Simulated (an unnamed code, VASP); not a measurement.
# Two plane-wave programs on ZnAu

The input INCAR:

```
SYSTEM = ZnAu
PREC = Accurate
ENCUT = 520
EDIFF = 1E-6
ISMEAR = 0
SIGMA = 0.1
LREAL = .False.
LASPH = .True.
NELM = 60
ALGO = Fast
ISIF = 2
LWAVE = .False.
LCHARG = .False.
GGA = PE
NBANDS = 18
```

File KPOINTS:

```
Automatic mesh
0
Gamma
  12 12 12
  0 0 0
```

Contents of POSCAR:

```
ZnAu
1.0
    3.1592418300     -0.0629400000      0.0518625600
   -0.0629400000      3.1616335500     -0.0417606900
    0.0518625600     -0.0417606900      3.2420394000
Zn Au
1 1
Direct
    0.5212615189      0.4693358754      0.4703431840
   -0.0212615189      0.0306641246      0.0296568160
```

Input for the unnamed code:

```yaml
crystal:
  lattice:
    - [3.15924183, -0.06294, 0.05186256]
    - [-0.06294, 3.16163355, -0.04176069]
    - [0.05186256, -0.04176069, 3.2420394]
  atoms:
    - { symbol: Zn, position: [0.5212615189, 0.4693358754, 0.470343184] }
    - { symbol: Au, position: [-0.0212615189, 0.0306641246, 0.029656816] }
basis:
  ecutwfc: 420
kpoints:
  mp_grid: { grid: [12, 12, 12] }
hamiltonian:
  xc: pbe
scf:
  occupations: { method: gaussian, width: 0.1 }
output:
  forces: true
  stress: true
  eigenvalues: true
```

Change from the starting cell: all atoms moved at random, cell strained at random.

Alike in both runs: task single point; functional PBE; k mesh 12 × 12 × 12; occupations gaussian, width 0.1 eV; no spin polarisation.

|  | VASP | unnamed code |
| --- | --- | --- |
| version | VASP 6.6.1 | unnamed code |
| potentials or method | VASP PAW PBE potentials, release 64 (Zn, Au) | scalar-relativistic, plane waves, PAW |
| plane-wave cutoff (eV) | 520 | 420 |
| valence electrons in the cell | 23 | 31 |

|  | VASP | unnamed code | unnamed code less VASP |
| --- | --- | --- | --- |
| gap on the k mesh at the Fermi level (eV) | none | none | - |
| pressure (GPa) | 5.3 | 5.1 | -0.24 |
| traceless stress, the component that is largest in VASP (GPa) | 4.40 | 4.33 | -0.068 |
| rms of the force components (eV/Å) | 0.814 | 0.800 | -0.0139 |

Atom by atom the forces differ by 0.014 eV/Å (rms over components). A gap of «none» marks a metal or a gap that the smearing closes. With one functional, cell and mesh, what is left measures potentials, basis and numerics. VASP's potentials hold 23 valence electrons a cell and the unnamed code's 31, so a difference there can come from the potentials and not from the codes.

Neither program's run includes spin-orbit coupling.

Cost of the runs:

|  | unnamed code | VASP |
| --- | --- | --- |
| wall time | 54 s | not given |
| run on | 1 thread | 1 core |
| processor | not recorded | Intel Xeon Platinum 8259CL (Skylake/Cascade Lake) |
| launch command | `dft run input.yaml --threads 1 --pin off --max-ram 1331MiB --backend cpu --events-out ev --progress --plain --runs-dir out` | `mpirun -np 1 vasp_std > vasp.out` |

Each time is that of a single run on a shared host, so it is rough. A run may also have computed things that aren't shown. The unnamed code was a development build. These times show the scale of the cost.
